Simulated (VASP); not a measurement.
# Sr (P-1) in VASP: single point with PBEsol

Aim: the single point of Sr with PBEsol.

Program: VASP 6.6.1. These are calculated values, not measurements. Logs are shortened: lines on timing, memory, paths and dates and some standing lists are left out, and cuts for length are marked.

## 1. The cell of the first run

The typed cell holds 2 atoms: a = 4.195 Å, b = 4.195 Å, c = 6.879 Å, α = 90.00°, β = 90.00°, γ = 120.00°.

## 2. Single point, PBEsol (atoms displaced along several vibrational modes)

INCAR

```
  PREC = Accurate
  ENCUT = 520
  EDIFF = 1E-6
  ISMEAR = 0
  SIGMA = 0.15
  LREAL = False
  LASPH = True
  NELM = 60
  ALGO = Fast
  ISIF = 2
  LWAVE = False
  LCHARG = False
  GGA = PS
  NBANDS = 17
```

KPOINTS

```
regular mesh
0
Gamma
  12 12 8
```

POSCAR

```
Sr
1.0
    4.1945366888      0.0000000000      0.0000000000
   -2.0972683444      3.6325753296      0.0000000000
    0.0000000000      0.0000000000      6.8785266073
Sr
2
Direct
    0.2777133645      0.6666666667      0.2391982681
    0.7222866355      0.3333333333      0.7608017319
```

Potentials or basis: VASP PAW PBE potentials, release 64 (Sr_sv).

The run is started by

```
$ cat potpaw_PBE.64/Sr_sv/POTCAR > POTCAR
$ mpirun -np 1 vasp_std > vasp.out
```

OUTCAR:

```text
PREC = Accurate
   ENCUT = 520
   EDIFF = 1E-6
   ISMEAR = 0
   LREAL = False
   LASPH = True
   NELM = 60
   ISIF = 2
   GGA = PS

 ion  position               nearest neighbor table
   1  0.278  0.667  0.239-   2 3.87   2 4.11   2 4.12   2 4.34   2 4.35   2 4.57
   2  0.722  0.333  0.761-   1 3.87   1 4.11   1 4.12   1 4.34   1 4.35   1 4.57

  LATTYP: Found a hexagonal cell.
 ALAT       =     4.1945366888
 C/A-ratio  =     1.6398775640

  Lattice vectors:

 A1 = (   4.1945366888,   0.0000000000,   0.0000000000)
 A2 = (  -2.0972683444,   3.6325753296,   0.0000000000)
 A3 = (   0.0000000000,   0.0000000000,   6.8785266073)

Analysis of symmetry for initial positions (statically):
=====================================================================
 Subroutine PRICEL returns:
 Original cell was already a primitive cell.

 Routine SETGRP: Setting up the symmetry group for a
 hexagonal supercell.

 Subroutine GETGRP returns: Found  2 space group operations
 (whereof  2 operations were pure point group operations)
 out of a pool of 24 trial point group operations.

The static configuration has the point symmetry S_2 .

Analysis of symmetry for dynamics (positions and initial velocities):
=====================================================================
 Subroutine PRICEL returns:
 Original cell was already a primitive cell.

 Routine SETGRP: Setting up the symmetry group for a
 hexagonal supercell.

 Subroutine GETGRP returns: Found  2 space group operations
 (whereof  2 operations were pure point group operations)
 out of a pool of 24 trial point group operations.

The dynamic configuration has the point symmetry S_2 .

 Subroutine INISYM returns: Found  2 space group operations
 (whereof  2 operations are pure point group operations),
 and found     1 'primitive' translations

----------------------------------------------------------------------------------------

                                     Primitive cell

  volume of cell :     104.8079

  direct lattice vectors                    reciprocal lattice vectors
     4.194536689  0.000000000  0.000000000     0.238405353  0.137643395  0.000000000
    -2.097268344  3.632575330  0.000000000     0.000000000  0.275286789  0.000000000
     0.000000000  0.000000000  6.878526607     0.000000000  0.000000000  0.145379971

  length of vectors
     4.194536689  4.194536689  6.878526607     0.275286789  0.275286789  0.145379971

  position of ions in fractional coordinates (direct lattice)
     0.277713365  0.666666667  0.239198268
     0.722286635  0.333333333  0.760801732

  ion indices of the primitive-cell ions
   primitive index   ion index
                 1           1
                 2           2

----------------------------------------------------------------------------------------

 KPOINTS: regular mesh

Automatic generation of k-mesh.
 Grid dimensions read from file:
 generate k-points for:   12   12    8

 Generating k-lattice:

  Cartesian coordinates                     Fractional coordinates (reciprocal lattice)
     0.019867113  0.011470283  0.000000000     0.083333333  0.000000000  0.000000000
     0.000000000  0.022940566  0.000000000     0.000000000  0.083333333  0.000000000
     0.000000000  0.000000000  0.018172496     0.000000000  0.000000000  0.125000000

  Length of vectors
     0.022940566  0.022940566  0.018172496

  Shift w.r.t. Gamma in fractional coordinates (k-lattice)
     0.000000000  0.000000000  0.000000000

 Subroutine IBZKPT returns following result:
 ===========================================

 Found    580 irreducible k-points:

 Following reciprocal coordinates:
            Coordinates               Weight
  0.000000  0.000000  0.000000      1.000000
  0.083333  0.000000  0.000000      2.000000
  0.000000  0.083333  0.000000      2.000000
 -0.083333  0.083333  0.000000      2.000000
  0.166667  0.000000  0.000000      2.000000
  0.000000  0.166667  0.000000      2.000000
[... 16 lines left out ...]
  0.166667  0.083333  0.000000      2.000000
 -0.083333  0.250000  0.000000      2.000000
 [... further k-points ...]
   k-points           NKPTS =    580   k-points in BZ     NKDIM =    580   number of bands    NBANDS=     17
   number of dos      NEDOS =    301   number of ions     NIONS =      2
   total plane-waves  NPLWV =  55296
   dimension x,y,z NGX =    32 NGY =   32 NGZ =   54
   dimension x,y,z NGXF=    64 NGYF=   64 NGZF=  108
   ions per type =               2
   NGX,Y,Z   is equivalent  to a cutoff of  12.68, 12.68, 13.05 a.u.
   NGXF,Y,Z  is equivalent  to a cutoff of  25.37, 25.37, 26.10 a.u.
 SYSTEM =  unknown system
   PREC   = accura    normal or accurate (medium, high low for compatibility)
   ISTART =      0    job   : 0-new  1-cont  2-samecut
   ICHARG =      2    charge: 1-file 2-atom 10-const
   ISPIN  =      1    spin polarized calculation?
   LNONCOLLINEAR =      F non collinear calculations
   LSORBIT =      F    spin-orbit coupling
   LASPH  =      T    aspherical Exc in radial PAW
   ENCUT  =  520.0 eV  38.22 Ry    6.18 a.u.   7.80  7.80 12.79*2*pi/ulx,y,z
   NELM   =     60;   NELMIN=  2; NELMDL= -5     # of ELM steps
   EDIFF  = 0.1E-05   stopping-criterion for ELM
   LREAL  =      F    real-space projection
   EDIFFG = 0.1E-04   stopping-criterion for IOM
   NSW    =      0    number of steps for IOM
   IBRION =     -1    ionic relax: 0-MD 1-quasi-New 2-CG
   NFREE  =      0    steps in history (QN), initial steepest desc. (CG)
   ISIF   =      2    stress and relaxation
   ISYM   =      2    0-nonsym 1-usesym 2-fastsym
   POTIM  = 0.5000    time-step for ionic-motion
   TEBEG  =    0.0;   TEEND  =   0.0 temperature during run
   PSTRESS=    0.0 pullay stress
   NELECT =      20.0000    total number of electrons
   NUPDOWN=      -1.0000    fix difference up-down
   EMIN   =  10.00;   EMAX   =-10.00  energy-range for DOS
   EFERMI =   0.00;   METHOD = LEGACY
   ISMEAR =     0;   SIGMA  =   0.15  broadening in eV -4-tet -1-fermi 0-gaus
   EFERMI_NEDOS =   21; number of points for ismear=-14 and -15
   IALGO  =     68    algorithm
   IMIX   =      4    mixing-type and parameters
     AMIX     =   0.40;   BMIX     =  1.00
     AMIX_MAG =   1.60;   BMIX_MAG =  1.00
  volume/ion in A,a.u.               =      52.40       353.64
  Fermi-wavevector in a.u.,A,eV,Ry     =   0.942512  1.781089 12.086444  0.888329
  Thomas-Fermi vector in A             =   2.070128
   LORBIT       =      0    0 simple, 1 ext, 2 COOP (PROOUT), +10 PAW based schemes
   GGA     = PS    functional components
   LHFCALC =     F    Hartree Fock is set to
   AEXX    =    0.0000 exact exchange contribution
   IVDW    =     0    specifies the selected vdW correction
   LEPSILON=     F    determine dielectric tensor
   LRPA    =     F    only Hartree local field effects (RPA)
 non-spin polarized calculation
 RMM-DIIS sequential band-by-band and
 Gauss-broadening in eV      SIGMA  =   0.15
  energy-cutoff  :      520.00
  volume of cell :      104.81
 maximum number of plane-waves:      2853
   NGX = 15   NGY = 15   NGZ = 25

 number of electron      20.0000000 magnetization

 Free energy of the ion-electron system (eV)
  ---------------------------------------------------
  ext. energy  EPLUGINS =         0.00000000
  ---------------------------------------------------
  free energy    TOTEN  =        -3.63437364 eV

  energy without entropy =       -3.60697497  energy(sigma->0) =       -3.62067430

 E-fermi :   1.6534     XC(G=0):  -7.5788

 val. band max:        1.6525146416   @ k =   0.5000  -0.1667   0.0000
 cond. band min:       1.6540655691   @ k =  -0.2500   0.5000   0.1250
 fundamental gap:      0.0015509275
 Fermi energy:         1.6533820831

 k-point     1 :       0.0000    0.0000    0.0000
  band No.  band energies     occupation
      1     -34.7902      2.00000
      2     -34.7692      2.00000
      3     -16.9354      2.00000
      4     -16.7337      2.00000
      5     -16.6865      2.00000
      6     -16.6814      2.00000
[... 9 lines left out ...]
     16       4.6089      0.00000
     17       4.7492      0.00000

 k-point     2 :       0.0833    0.0000    0.0000
  band No.  band energies     occupation
      1     -34.7891      2.00000
      2     -34.7687      2.00000
      3     -16.9296      2.00000
      4     -16.7451      2.00000
      5     -16.6946      2.00000
      6     -16.6930      2.00000
[... 9 lines left out ...]
     16       4.5208      0.00000
     17       4.6301      0.00000

 k-point     3 :       0.0000    0.0833    0.0000
  band No.  band energies     occupation
      1     -34.7891      2.00000
      2     -34.7686      2.00000
      3     -16.9303      2.00000
      4     -16.7422      2.00000
      5     -16.6975      2.00000
      6     -16.6911      2.00000
[... 9 lines left out ...]
     16       4.5325      0.00000
     17       4.7359      0.00000

 k-point     4 :      -0.0833    0.0833    0.0000
  band No.  band energies     occupation
      1     -34.7892      2.00000
      2     -34.7685      2.00000
      3     -16.9314      2.00000
      4     -16.7374      2.00000
      5     -16.7018      2.00000
      6     -16.6906      2.00000
[... 9 lines left out ...]
     16       4.5603      0.00000
     17       4.8055      0.00000

 k-point     5 :       0.1667    0.0000    0.0000
  band No.  band energies     occupation
      1     -34.7858      2.00000
      2     -34.7675      2.00000
      3     -16.9133      2.00000
      4     -16.7762      2.00000
      5     -16.7295      2.00000
      6     -16.7076      2.00000
[... 9 lines left out ...]
     16       4.5615      0.00000
     17       4.7280      0.00000

 k-point     6 :       0.0000    0.1667    0.0000
  band No.  band energies     occupation
      1     -34.7861      2.00000
      2     -34.7673      2.00000
      3     -16.9158      2.00000
      4     -16.7687      2.00000
      5     -16.7300      2.00000
      6     -16.7097      2.00000
[... 9 lines left out ...]
     16       4.4772      0.00000
     17       4.8987      0.00000

 k-point     7 :      -0.1667    0.1667    0.0000
  band No.  band energies     occupation
      1     -34.7866      2.00000
      2     -34.7668      2.00000
      3     -16.9206      2.00000
      4     -16.7501      2.00000
      5     -16.7374      2.00000
      6     -16.7185      2.00000
[... 9 lines left out ...]
     16       4.4167      0.00000
     17       4.7550      0.00000

 k-point     8 :       0.2500   -0.0000    0.0000
  band No.  band energies     occupation
      1     -34.7812      2.00000
      2     -34.7661      2.00000
      3     -16.8902      2.00000
      4     -16.8173      2.00000
      5     -16.7769      2.00000
      6     -16.7238      2.00000
[... 9 lines left out ...]
     16       4.8338      0.00000
     17       4.9906      0.00000
[... 203 lines left out ...]
      1     -34.7754      2.00000
      2     -34.7600      2.00000
      3     -16.8905      2.00000
      4     -16.8788      2.00000
      5     -16.8334      2.00000
      6     -16.7788      2.00000
[... 9 lines left out ...]
     16       5.4826      0.00000
     17       6.6758      0.00000

 k-point    20 :       0.0833    0.0833    0.0000
  band No.  band energies     occupation
      1     -34.7868      2.00000
      2     -34.7679      2.00000
      3     -16.9181      2.00000
      4     -16.7660      2.00000
      5     -16.7223      2.00000
      6     -16.6955      2.00000
[... 9 lines left out ...]
     16       4.4019      0.00000
     17       4.8245      0.00000

 k-point    21 :      -0.0833    0.1667    0.0000
  band No.  band energies     occupation
      1     -34.7874      2.00000
      2     -34.7674      2.00000
      3     -16.9233      2.00000
      4     -16.7482      2.00000
      5     -16.7214      2.00000
      6     -16.7124      2.00000
[... 9 lines left out ...]
     16       4.4188      0.00000
     17       4.9154      0.00000

 k-point    22 :      -0.1667    0.0833    0.0000
  band No.  band energies     occupation
      1     -34.7872      2.00000
      2     -34.7676      2.00000
      3     -16.9216      2.00000
      4     -16.7571      2.00000
      5     -16.7224      2.00000
      6     -16.7032      2.00000
[... 9 lines left out ...]
     16       4.4219      0.00000
     17       4.8288      0.00000

 k-point    23 :       0.1667    0.0833    0.0000
  band No.  band energies     occupation
      1     -34.7828      2.00000
      2     -34.7667      2.00000
      3     -16.8974      2.00000
      4     -16.8012      2.00000
      5     -16.7625      2.00000
      6     -16.7127      2.00000
[... 9 lines left out ...]
     16       4.5985      0.00000
     17       4.7681      0.00000

 k-point    24 :      -0.0833    0.2500    0.0000
  band No.  band energies     occupation
      1     -34.7838      2.00000
      2     -34.7657      2.00000
      3     -16.9069      2.00000
      4     -16.7834      2.00000
      5     -16.7547      2.00000
      6     -16.7314      2.00000
[... 9 lines left out ...]
     16       4.5873      0.00000
     17       5.2192      0.00000

 [... further k-points ...]

------------------------ aborting loop because EDIFF is reached ----------------------------------------

  FORCE on cell =-STRESS in cart. coord.  units (eV):
  Direction    XX          YY          ZZ          XY          YZ          ZX
  --------------------------------------------------------------------------------------
  -------------------------------------------------------------------------------------
  Total       -0.0970016     -0.0270557      0.2148313      0.4100538      0.0358915      0.0895369
  in kB       -1.4828433     -0.4135949      3.2840826      6.2684092      0.5486668      1.3687330
  external PRESSURE =       0.4625481 kB  Pullay stress =       0.0000000 kB

 VOLUME and BASIS-vectors are now :
 -----------------------------------------------------------------------------
  energy-cutoff  :      520.00
  volume of cell :      104.81
      direct lattice vectors                 reciprocal lattice vectors
     4.194536689  0.000000000  0.000000000     0.238405353  0.137643395  0.000000000
    -2.097268344  3.632575330  0.000000000     0.000000000  0.275286789  0.000000000
     0.000000000  0.000000000  6.878526607     0.000000000  0.000000000  0.145379971

 POSITION                                       TOTAL-FORCE (eV/Angst)
 -----------------------------------------------------------------------------------
     -0.23330      2.42172      1.64533         0.139590      0.068103      0.239428
      2.33057      1.21086      5.23319        -0.139590     -0.068103     -0.239428
 -----------------------------------------------------------------------------------
    total drift:                                0.000000     -0.000000     -0.000000

  FREE ENERGIE OF THE ION-ELECTRON SYSTEM (eV)
  ---------------------------------------------------
  free  energy   TOTEN  =        -3.6343736377 eV

  energy  without entropy=       -3.6069749659  energy(sigma->0) =       -3.62067430
```

It took 24 min on 1 thread of Intel Xeon 8259CL, shared host; peak memory 0.88 GiB.

What came out:

- Free energy: -3.6344 eV
- Pressure: 0.0 GPa
- Largest force: 0.285 eV/Å
- Band gap on the k mesh: zero (bands 10 and 11 overlap by 0.32 eV)

Forces in eV/Å, atoms in the order of the input:
```
Sr   0.140  0.068  0.239
Sr  -0.140 -0.068 -0.239
```

Caveat: the cell differs from its parent crystal (atoms displaced along several vibrational modes); the PAW data sets were made with another functional, which shifts forces and pressure a little.
